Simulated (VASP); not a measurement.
# TaF (P3m1) in VASP: single point with PBE

Aim: the single point of TaF with PBE.

Program: VASP 6.6.1. These are calculated values, not measurements. Logs are shortened: lines on timing, memory, paths and dates and some standing lists are left out, and cuts for length are marked.

**1. The cell of the first run**

The structure is trigonal, space group P3m1 (No. 156). Conventional cell: a = 2.909 Å, b = 2.909 Å, c = 14.639 Å, α = 90.00°, β = 90.00°, γ = 120.00°. Ta (site symmetry 3m) has 3 F at 2.23 Å and 6 Ta at 2.91 Å within 3.0 Å. Ta (site symmetry 3m) has 3 F at 2.21 Å and 9 Ta at 2.91 to 3.00 Å within 3.1 Å. Ta (site symmetry 3m) has 3 F at 2.21 Å and 9 Ta at 2.91 to 3.00 Å within 3.1 Å. F (site symmetry 3m) has 3 Ta at 2.23 Å and 6 F at 2.91 Å within 3.0 Å. F (site symmetry 3m) has 3 Ta at 2.21 Å and 6 F at 2.91 Å within 3.0 Å. F (site symmetry 3m) has 3 Ta at 2.21 Å and 6 F at 2.91 Å within 3.0 Å.

The cell was generated, and may not be a known phase.

**2. Single point, PBE**

File INCAR:

```
SYSTEM = TaF
PREC = Accurate
ENCUT = 600
EDIFF = 1E-6
ISMEAR = 0
SIGMA = 0.2
LREAL = .FALSE.
LASPH = .TRUE.
NELM = 120
ALGO = Normal
ISIF = 2
LWAVE = .FALSE.
LCHARG = .TRUE.
GGA = PE
LELF = .TRUE.
LVHAR = .TRUE.
NBANDS = 36
GGA_COMPAT = .FALSE.
```

File KPOINTS:

```
regular mesh
0
G
  6 6 2
  0 0 0
```

File POSCAR:

```
TaF
1.0
    2.9091030117      0.0000000000      0.0000000000
   -1.4545515059      2.5193571104      0.0000000000
    0.0000000000      0.0000000000     14.6394177075
Ta F
3 3
Direct
    0.0000000000      0.0000000000     -0.0585099337
    0.3333333333      0.6666666667      0.5141543573
    0.0000000000      0.0000000000      0.3442620431
    0.3333333333      0.6666666667      0.8410205443
    0.0000000000      0.0000000000      0.6125478824
    0.3333333333      0.6666666667      0.2465231166
```

Potentials or basis: VASP PAW PBE potentials, release 64 (Ta_pv, F).

Launch:

```console
$ cat potpaw_PBE.64/Ta_pv/POTCAR potpaw_PBE.64/F/POTCAR > POTCAR
$ mpirun -np 1 vasp_std > vasp.out
```

OUTCAR:

```text
SYSTEM = TaF
   PREC = Accurate
   ENCUT = 600
   EDIFF = 1E-6
   ISMEAR = 0
   LREAL = .FALSE.
   LASPH = .TRUE.
   NELM = 120
   ISIF = 2
   GGA = PE

 ion  position               nearest neighbor table
   1  0.000  0.000  0.941-   4 2.23   4 2.23   4 2.23
   2  0.333  0.667  0.514-   5 2.21   5 2.21   5 2.21   3 3.00   3 3.00   3 3.00
   3  0.000  0.000  0.344-   6 2.21   6 2.21   6 2.21   2 3.00   2 3.00   2 3.00
   4  0.333  0.667  0.841-   1 2.23   1 2.23   1 2.23
   5  0.000  0.000  0.613-   2 2.21   2 2.21   2 2.21
   6  0.333  0.667  0.247-   3 2.21   3 2.21   3 2.21

  LATTYP: Found a hexagonal cell.
 ALAT       =     2.9091030117
 C/A-ratio  =     5.0322789013

  Lattice vectors:

 A1 = (   2.9091030117,   0.0000000000,   0.0000000000)
 A2 = (  -1.4545515059,   2.5193571104,   0.0000000000)
 A3 = (   0.0000000000,   0.0000000000,  14.6394177075)

Analysis of symmetry for initial positions (statically):
=====================================================================
 Subroutine PRICEL returns:
 Original cell was already a primitive cell.

 Routine SETGRP: Setting up the symmetry group for a
 hexagonal supercell.

 Subroutine GETGRP returns: Found  6 space group operations
 (whereof  6 operations were pure point group operations)
 out of a pool of 24 trial point group operations.

The static configuration has the point symmetry C_3v.

Analysis of symmetry for dynamics (positions and initial velocities):
=====================================================================
 Subroutine PRICEL returns:
 Original cell was already a primitive cell.

 Routine SETGRP: Setting up the symmetry group for a
 hexagonal supercell.

 Subroutine GETGRP returns: Found  6 space group operations
 (whereof  6 operations were pure point group operations)
 out of a pool of 24 trial point group operations.

The dynamic configuration has the point symmetry C_3v.

 Subroutine INISYM returns: Found  6 space group operations
 (whereof  6 operations are pure point group operations),
 and found     1 'primitive' translations

----------------------------------------------------------------------------------------

                                     Primitive cell

  volume of cell :     107.2933

  direct lattice vectors                    reciprocal lattice vectors
     2.909103012  0.000000000  0.000000000     0.343748570  0.198463329  0.000000000
    -1.454551506  2.519357110  0.000000000     0.000000000  0.396926659  0.000000000
     0.000000000  0.000000000 14.639417707     0.000000000  0.000000000  0.068308728

  length of vectors
     2.909103012  2.909103012 14.639417707     0.396926659  0.396926659  0.068308728

  position of ions in fractional coordinates (direct lattice)
     0.000000000  0.000000000  0.941490066
     0.333333333  0.666666667  0.514154357
     0.000000000  0.000000000  0.344262043
     0.333333333  0.666666667  0.841020544
     0.000000000  0.000000000  0.612547882
     0.333333333  0.666666667  0.246523117

  ion indices of the primitive-cell ions
   primitive index   ion index
                 1           1
                 2           2
                 3           3
                 4           4
                 5           5
                 6           6

----------------------------------------------------------------------------------------

 KPOINTS: regular mesh

Automatic generation of k-mesh.
 Grid dimensions read from file:
 generate k-points for:    6    6    2

 Generating k-lattice:

  Cartesian coordinates                     Fractional coordinates (reciprocal lattice)
     0.057291428  0.033077222  0.000000000     0.166666667 -0.000000000  0.000000000
     0.000000000  0.066154443  0.000000000     0.000000000  0.166666667  0.000000000
     0.000000000  0.000000000  0.034154364     0.000000000  0.000000000  0.500000000

  Length of vectors
     0.066154443  0.066154443  0.034154364

  Shift w.r.t. Gamma in fractional coordinates (k-lattice)
     0.000000000  0.000000000  0.000000000

 Subroutine IBZKPT returns following result:
 ===========================================

 Found     14 irreducible k-points:

 Following reciprocal coordinates:
            Coordinates               Weight
  0.000000  0.000000  0.000000      1.000000
  0.166667  0.000000  0.000000      6.000000
  0.333333  0.000000  0.000000      6.000000
  0.500000  0.000000  0.000000      3.000000
  0.166667  0.166667  0.000000      6.000000
  0.333333  0.166667  0.000000     12.000000
  0.333333  0.333333  0.000000      2.000000
  0.000000  0.000000  0.500000      1.000000
  0.166667  0.000000  0.500000      6.000000
  0.333333  0.000000  0.500000      6.000000
  0.500000  0.000000  0.500000      3.000000
  0.166667  0.166667  0.500000      6.000000
  0.333333  0.166667  0.500000     12.000000
  0.333333  0.333333  0.500000      2.000000
   k-points           NKPTS =     14   k-points in BZ     NKDIM =     14   number of bands    NBANDS=     36
   number of dos      NEDOS =    301   number of ions     NIONS =      6
   total plane-waves  NPLWV =  69120
   dimension x,y,z NGX =    24 NGY =   24 NGZ =  120
   dimension x,y,z NGXF=    48 NGYF=   48 NGZF=  240
   ions per type =               3   3
   NGX,Y,Z   is equivalent  to a cutoff of  13.72, 13.72, 13.63 a.u.
   NGXF,Y,Z  is equivalent  to a cutoff of  27.43, 27.43, 27.25 a.u.
 SYSTEM =  TaF
   PREC   = accura    normal or accurate (medium, high low for compatibility)
   ISTART =      0    job   : 0-new  1-cont  2-samecut
   ICHARG =      2    charge: 1-file 2-atom 10-const
   ISPIN  =      1    spin polarized calculation?
   LNONCOLLINEAR =      F non collinear calculations
   LSORBIT =      F    spin-orbit coupling
   LASPH  =      T    aspherical Exc in radial PAW
   ENCUT  =  600.0 eV  44.10 Ry    6.64 a.u.   5.81  5.81 29.24*2*pi/ulx,y,z
   NELM   =    120;   NELMIN=  2; NELMDL= -5     # of ELM steps
   EDIFF  = 0.1E-05   stopping-criterion for ELM
   LREAL  =      F    real-space projection
   EDIFFG = 0.1E-04   stopping-criterion for IOM
   NSW    =      0    number of steps for IOM
   IBRION =     -1    ionic relax: 0-MD 1-quasi-New 2-CG
   NFREE  =      0    steps in history (QN), initial steepest desc. (CG)
   ISIF   =      2    stress and relaxation
   ISYM   =      2    0-nonsym 1-usesym 2-fastsym
   POTIM  = 0.5000    time-step for ionic-motion
   TEBEG  =    0.0;   TEEND  =   0.0 temperature during run
   PSTRESS=    0.0 pullay stress
   NELECT =      54.0000    total number of electrons
   NUPDOWN=      -1.0000    fix difference up-down
   EMIN   =  10.00;   EMAX   =-10.00  energy-range for DOS
   EFERMI =   0.00;   METHOD = LEGACY
   ISMEAR =     0;   SIGMA  =   0.20  broadening in eV -4-tet -1-fermi 0-gaus
   EFERMI_NEDOS =   21; number of points for ismear=-14 and -15
   IALGO  =     38    algorithm
   IMIX   =      4    mixing-type and parameters
     AMIX     =   0.40;   BMIX     =  1.00
     AMIX_MAG =   1.60;   BMIX_MAG =  1.00
  volume/ion in A,a.u.               =      17.88       120.68
  Fermi-wavevector in a.u.,A,eV,Ry     =   1.302213  2.460825 23.072181  1.695757
  Thomas-Fermi vector in A             =   2.433295
   LORBIT       =      0    0 simple, 1 ext, 2 COOP (PROOUT), +10 PAW based schemes
   GGA     = PE    functional components
   LHFCALC =     F    Hartree Fock is set to
   AEXX    =    0.0000 exact exchange contribution
   IVDW    =     0    specifies the selected vdW correction
   LEPSILON=     F    determine dielectric tensor
   LRPA    =     F    only Hartree local field effects (RPA)
 non-spin polarized calculation
 Gauss-broadening in eV      SIGMA  =   0.20
  energy-cutoff  :      600.00
  volume of cell :      107.29
 maximum number of plane-waves:      3620
 NGX is ok and might be reduce to    24

 number of electron      53.9999977 magnetization

 Free energy of the ion-electron system (eV)
  ---------------------------------------------------
  ext. energy  EPLUGINS =         0.00000000
  ---------------------------------------------------
  free energy    TOTEN  =       -49.43645601 eV

  energy without entropy =      -49.41350950  energy(sigma->0) =      -49.42498275

 E-fermi :   3.1362     XC(G=0):  -9.7758

 val. band max:        2.9394018768   @ k =   0.3333   0.3333   0.0000
 cond. band min:       3.3291928858   @ k =   0.1667   0.0000   0.5000
 fundamental gap:      0.3897910090
 Fermi energy:         3.1362386288

 k-point     1 :       0.0000    0.0000    0.0000
  band No.  band energies     occupation
      1     -32.4364      2.00000
      2     -32.3978      2.00000
      3     -31.9454      2.00000
      4     -31.4428      2.00000
      5     -31.4428      2.00000
      6     -31.3885      2.00000
[... 28 lines left out ...]
     35       6.3190      0.00000
     36       6.5721      0.00000

 k-point     2 :       0.1667    0.0000    0.0000
  band No.  band energies     occupation
      1     -32.3858      2.00000
      2     -32.3139      2.00000
      3     -31.9649      2.00000
      4     -31.6830      2.00000
      5     -31.6572      2.00000
      6     -31.6514      2.00000
[... 28 lines left out ...]
     35       5.8298      0.00000
     36       6.5784      0.00000

 k-point     3 :       0.3333    0.0000    0.0000
  band No.  band energies     occupation
      1     -32.3050      2.00000
      2     -32.2914      2.00000
      3     -32.2308      2.00000
      4     -32.1455      2.00000
      5     -32.0963      2.00000
      6     -31.8003      2.00000
[... 28 lines left out ...]
     35       6.7732      0.00000
     36       7.2184      0.00000
[... 352 lines left out ...]
 k-point    13 :       0.3333    0.1667    0.5000
  band No.  band energies     occupation
      1     -32.4031      2.00000
      2     -32.3446      2.00000
      3     -32.2874      2.00000
      4     -32.2098      2.00000
      5     -31.9931      2.00000
      6     -31.8729      2.00000
[... 28 lines left out ...]
     35       7.2076      0.00000
     36       7.7864      0.00000

 k-point    14 :       0.3333    0.3333    0.5000
  band No.  band energies     occupation
      1     -32.2503      2.00000
      2     -32.2468      2.00000
      3     -32.1932      2.00000
      4     -32.1702      2.00000
      5     -32.1357      2.00000
      6     -32.0560      2.00000
[... 28 lines left out ...]
     35       6.7084      0.00000
     36       6.7143      0.00000

------------------------ aborting loop because EDIFF is reached ----------------------------------------

  FORCE on cell =-STRESS in cart. coord.  units (eV):
  Direction    XX          YY          ZZ          XY          YZ          ZX
  --------------------------------------------------------------------------------------
  -------------------------------------------------------------------------------------
  Total       -0.0587615     -0.0587615     -0.0289943      0.0000000      0.0000000     -0.0000000
  in kB       -0.8774677     -0.8774677     -0.4329635      0.0000000      0.0000000     -0.0000000
  external PRESSURE =      -0.7292996 kB  Pullay stress =       0.0000000 kB

 VOLUME and BASIS-vectors are now :
 -----------------------------------------------------------------------------
  energy-cutoff  :      600.00
  volume of cell :      107.29
      direct lattice vectors                 reciprocal lattice vectors
     2.909103012  0.000000000  0.000000000     0.343748570  0.198463329  0.000000000
    -1.454551506  2.519357110  0.000000000     0.000000000  0.396926659  0.000000000
     0.000000000  0.000000000 14.639417707     0.000000000  0.000000000  0.068308728

 POSITION                                       TOTAL-FORCE (eV/Angst)
 -----------------------------------------------------------------------------------
      0.00000      0.00000     13.78287         0.000000      0.000000      0.030677
     -0.00000      1.67957      7.52692         0.000000      0.000000     -0.041192
      0.00000      0.00000      5.03980        -0.000000      0.000000      0.044763
     -0.00000      1.67957     12.31205        -0.000000     -0.000000     -0.031448
      0.00000      0.00000      8.96734        -0.000000      0.000000      0.040162
     -0.00000      1.67957      3.60895        -0.000000     -0.000000     -0.042962
 -----------------------------------------------------------------------------------
    total drift:                                0.000001     -0.000000      0.000384

  FREE ENERGIE OF THE ION-ELECTRON SYSTEM (eV)
  ---------------------------------------------------
  free  energy   TOTEN  =       -49.4364560055 eV

  energy  without entropy=      -49.4135094981  energy(sigma->0) =      -49.42498275
```

It took 2 min on 1 thread of Intel Xeon 8481C, shared host; peak memory 0.27 GiB.

What came out:

- Free energy: -49.4365 eV
- Pressure: -0.1 GPa
- Largest force: 0.045 eV/Å
- Band gap on the k mesh: zero (bands 27 and 28 overlap by 0.09 eV)

Forces in eV/Å, atoms in the order of the input:
```
Ta   0.000  0.000  0.031
Ta   0.000  0.000 -0.041
Ta   0.000  0.000  0.045
F    0.000  0.000 -0.031
F    0.000  0.000  0.040
F    0.000  0.000 -0.043
```

Levels at points of the mesh, in eV from the Fermi level:
| k point | band 24 | band 25 | band 26 | band 27 | band 28 | band 29 | band 30 | band 31 |
| --- | --- | --- | --- | --- | --- | --- | --- | --- |
| (0.00, 0.00, 0.00) | -3.60 | -1.02 | -0.68 | 0.28 | 0.28 | 0.33 | 0.33 | 0.68 |
| (0.50, 0.00, 0.00) | -2.78 | -2.73 | -0.37 | -0.31 | 1.62 | 1.92 | 2.99 | 3.08 |
| (0.00, 0.00, 0.50) | -3.56 | -1.02 | -0.68 | 0.28 | 0.28 | 0.33 | 0.33 | 0.68 |
| (0.50, 0.00, 0.50) | -2.78 | -2.73 | -0.37 | -0.31 | 1.62 | 1.92 | 2.99 | 3.08 |

Caveat: the k points lie up to 0.42 Å⁻¹ apart; spin-orbit coupling is left out, which moves the levels of the heavy elements.

The gap in the log of VASP goes by the Fermi energy; the results here count the filled bands.